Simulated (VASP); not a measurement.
# ZnHg3 (Pm-3m) in VASP: notebook, part 2 of 2

VASP 6.6.1. The steps go on from the part before.

## Step 3: Single point, LDA

Input file INCAR:

```
PREC     = Accurate       # precision mode
ENCUT    = 500            # plane-wave cutoff, eV
EDIFF    = 1E-6           # SCF threshold, eV
ISMEAR   = 1              # smearing method
SIGMA    = 0.05           # smearing width, eV
LREAL    = F              # projectors in reciprocal space
LASPH    = T              # aspherical terms in the spheres
NELM     = 120            # most SCF steps
ALGO     = Normal         # electronic algorithm
ISIF     = 2              # what is computed and relaxed
LWAVE    = F              # write WAVECAR
LCHARG   = F              # write CHGCAR
GGA      = CA             # functional
NBANDS   = 32             # bands
GGA_COMPAT= F
```

Input file KPOINTS:

```
Automatic mesh
0
Gamma
  5 5 5
```

Input file POSCAR:

```
ZnHg3
1.0
    4.2985375873      0.0000000000      0.0000000000
    0.0000000000      4.2985375873      0.0000000000
    0.0000000000      0.0000000000      4.2985375873
Zn Hg
1 3
Direct
    0.0000000000      0.0000000000      0.0000000000
    0.0000000000      0.5000000000      0.5000000000
    0.5000000000      0.0000000000      0.5000000000
    0.5000000000      0.5000000000      0.0000000000
```

Potentials or basis: VASP PAW LDA potentials, release 64 (Zn, Hg).

Started as:

```
cat potpaw_LDA.64/Zn/POTCAR potpaw_LDA.64/Hg/POTCAR > POTCAR
mpirun -np 1 vasp_std > vasp.out
```

OUTCAR:

```text
PREC = Accurate
   ENCUT = 500
   EDIFF = 1E-6
   ISMEAR = 1
   LREAL = F
   LASPH = T
   NELM = 120
   ISIF = 2
   GGA = CA

 ion  position               nearest neighbor table
   1  0.000  0.000  0.000-   2 3.04   3 3.04   4 3.04   2 3.04   3 3.04   2 3.04   4 3.04   2 3.04
                             3 3.04   4 3.04   3 3.04   4 3.04
   2  0.000  0.500  0.500-   1 3.04   3 3.04   4 3.04   1 3.04   4 3.04   1 3.04   3 3.04   1 3.04
                             3 3.04   4 3.04   4 3.04   3 3.04
   3  0.500  0.000  0.500-   1 3.04   2 3.04   4 3.04   1 3.04   4 3.04   2 3.04   4 3.04   4 3.04
                             1 3.04   2 3.04   1 3.04   2 3.04
   4  0.500  0.500  0.000-   1 3.04   2 3.04   3 3.04   2 3.04   3 3.04   1 3.04   3 3.04   3 3.04
                             1 3.04   2 3.04   2 3.04   1 3.04

  LATTYP: Found a simple cubic cell.
 ALAT       =     4.2985375873

  Lattice vectors:

 A1 = (   4.2985375873,   0.0000000000,   0.0000000000)
 A2 = (   0.0000000000,   4.2985375873,   0.0000000000)
 A3 = (   0.0000000000,   0.0000000000,   4.2985375873)

Analysis of symmetry for initial positions (statically):
=====================================================================
 Subroutine PRICEL returns:
[... 164 lines left out ...]
 cond. band min:       3.6513670346   @ k =   0.4000   0.4000   0.2000
 fundamental gap:      0.2799261106
 Fermi energy:         3.4032516727

 k-point     1 :       0.0000    0.0000    0.0000
  band No.  band energies     occupation
      1      -6.8002      2.00000
      2      -5.4838      2.00000
      3      -5.1866      2.00000
      4      -5.1866      2.00000
      5      -5.1866      2.00000
      6      -5.0480      2.00000
[... 339 lines left out ...]
     31      14.6244      0.00000
     32      15.7436      0.00000

------------------------ aborting loop because EDIFF is reached ----------------------------------------

  FORCE on cell =-STRESS in cart. coord.  units (eV):
  Direction    XX          YY          ZZ          XY          YZ          ZX
  --------------------------------------------------------------------------------------
  -------------------------------------------------------------------------------------
  Total        0.3971684      0.3971684      0.3971684     -0.0000000     -0.0000000      0.0000000
  in kB        8.0116705      8.0116705      8.0116705     -0.0000000     -0.0000000      0.0000000
  external PRESSURE =       8.0116705 kB  Pullay stress =       0.0000000 kB

 VOLUME and BASIS-vectors are now :
 -----------------------------------------------------------------------------
  energy-cutoff  :      500.00
  volume of cell :       79.43
      direct lattice vectors                 reciprocal lattice vectors
     4.298537587  0.000000000  0.000000000     0.232637259  0.000000000  0.000000000
     0.000000000  4.298537587  0.000000000     0.000000000  0.232637259  0.000000000
     0.000000000  0.000000000  4.298537587     0.000000000  0.000000000  0.232637259

 POSITION                                       TOTAL-FORCE (eV/Angst)
 -----------------------------------------------------------------------------------
      0.00000      0.00000      0.00000         0.000000      0.000000      0.000000
      0.00000      2.14927      2.14927         0.000000      0.000000      0.000000
      2.14927      0.00000      2.14927         0.000000      0.000000      0.000000
      2.14927      2.14927      0.00000         0.000000      0.000000      0.000000
 -----------------------------------------------------------------------------------
    total drift:                                0.000000     -0.000000     -0.000000

  FREE ENERGIE OF THE ION-ELECTRON SYSTEM (eV)
  ---------------------------------------------------
  free  energy   TOTEN  =        -4.3358684549 eV

  energy  without entropy=       -4.3368216940  energy(sigma->0) =       -4.33618620
```

stdout:

```text
POSCAR found type information on POSCAR ZnHg
 POSCAR found :  2 types and       4 ions
 scaLAPACK will be used
 LDA part: xc-table for (Slater(with rela. corr.)+CA(PZ))
 , standard interpolation
 POSCAR, INCAR and KPOINTS ok, starting setup
 FFT: planning ... GRIDC
 FFT: planning ... GRID_SOFT
 FFT: planning ... GRID
 WAVECAR not read
 entering main loop
```

Wall time 14 s (1 thread of Intel Xeon (Emerald Rapids), shared host); peak memory 0.16 GiB.

What came out:

```
Free energy            : -4.3359 eV
Pressure               : 0.8 GPa
Band gap on the k mesh : zero (bands 24 and 25 overlap by 1.76 eV)
```

Caveat: spin-orbit coupling is left out, which moves the levels of the heavy elements.

## Step 4: Relaxation of cell and atoms, LDA

This run uses another cell than the first one, of 25.46 Å³/atom.

Input file INCAR:

```
SYSTEM = ZnHg3
PREC = Accurate ; ENCUT = 500
EDIFF = 1E-7 ; ISMEAR = 1
SIGMA = 0.05 ; LREAL = .False.
LASPH = .True. ; NELM = 120
ALGO = Normal ; ISIF = 3
LWAVE = .False. ; LCHARG = .False.
IBRION = 2 ; NSW = 80
EDIFFG = -0.03 ; GGA_COMPAT = .False.
NELMIN = 4
```

Input file KPOINTS:

```
regular mesh
0
Gamma
  5 5 5
  0 0 0
```

Input file POSCAR:

```
ZnHg3
1.0
    4.6700000000      0.0000000000      0.0000000000
    0.0000000000      4.6700000000      0.0000000000
    0.0000000000      0.0000000000      4.6700000000
Zn Hg
1 3
Direct
    0.0000000000      0.0000000000      0.0000000000
    0.0000000000      0.5000000000      0.5000000000
    0.5000000000      0.0000000000      0.5000000000
    0.5000000000      0.5000000000      0.0000000000
```

Started as:

```
cat potpaw_LDA.64/Zn/POTCAR potpaw_LDA.64/Hg/POTCAR > POTCAR
mpirun -np 1 vasp_std > vasp.out
```

It took 2.7 min on 1 thread of Intel Xeon 8481C, shared host; peak memory 0.19 GiB.

The run converged. Its results:

```yaml
Free_energy: -4.3477 eV
Relaxed_volume: 20.09 Å³/atom
Relaxed_cell: a = 4.316 Å, b = 4.316 Å, c = 4.316 Å, α = 90.00°, β = 90.00°, γ = 90.00°
Space_group_after_relaxing_to_0.1_Å: Pm-3m (No. 221)
Energy_gained_by_relaxing: 155.1 meV/atom
Ionic_steps: 5
Pressure_after_relaxing: -0.1 GPa
Band_gap_on_the_k_mesh: zero (bands 24 and 25 overlap by 1.71 eV)
```

Step by step:
```tsv
step	energy change (eV)	largest force (eV/Å)	pressure (GPa)	volume (Å³)
1	0.0000	0.0000	-6.38	101.85
2	-0.5010	0.0000	-4.66	87.62
3	-0.5597	0.0000	4.69	75.84
4	-0.6184	0.0000	-0.76	81.18
5	-0.6205	0.0000	-0.10	80.37
```

Final structure:
```
CELL_PARAMETERS angstrom
4.31554 0.00000 0.00000
0.00000 4.31554 0.00000
0.00000 0.00000 4.31554
ATOMIC_POSITIONS crystal
Zn 0.00000 0.00000 0.00000
Hg 0.00000 0.50000 0.50000
Hg 0.50000 0.00000 0.50000
Hg 0.50000 0.50000 0.00000
```

Levels at points of the mesh, in eV from the Fermi level:
```
           k point  band 20  band 21  band 22  band 23  band 24  band 25  band 26  band 27  band 28
(0.00, 0.00, 0.00)    -5.81    -5.81    -0.76    -0.76    -0.76     0.84     0.84     1.37     6.70
```

Caveat: the volume moved by over 15 % at a fixed basis, so the end points are rough; spin-orbit coupling is left out, which moves the levels of the heavy elements.

## Step 5: Overview

| task | cell | gap on the mesh (eV) | pressure (GPa) | relaxed volume (Å³/atom) |
| --- | --- | --- | --- | --- |
| relaxation of cell and atoms | relaxed from a = 4.299 Å, 4 atoms | none | 0.0 | 20.06 |
| single point | a = 4.299 Å, 4 atoms | none | 0.8 | - |
| relaxation of cell and atoms | relaxed from a = 4.670 Å, 4 atoms | none | -0.1 | 20.09 |

Alike in all rows: level LDA; potentials or basis VASP PAW LDA potentials, release 64 (Zn, Hg); no spin polarisation; k mesh 5 × 5 × 5; cutoff (eV) 500; smearing methfessel-paxton 0.05 eV.

Caveats: spin-orbit coupling is left out, which moves the levels of the heavy elements; the volume moved by over 15 % at a fixed basis, so the end points are rough (at least some runs).

Total energies depend on the potentials used, so only differences within one code and one set of settings carry meaning.

The gap in the log of VASP goes by the Fermi energy; the results here count the filled bands.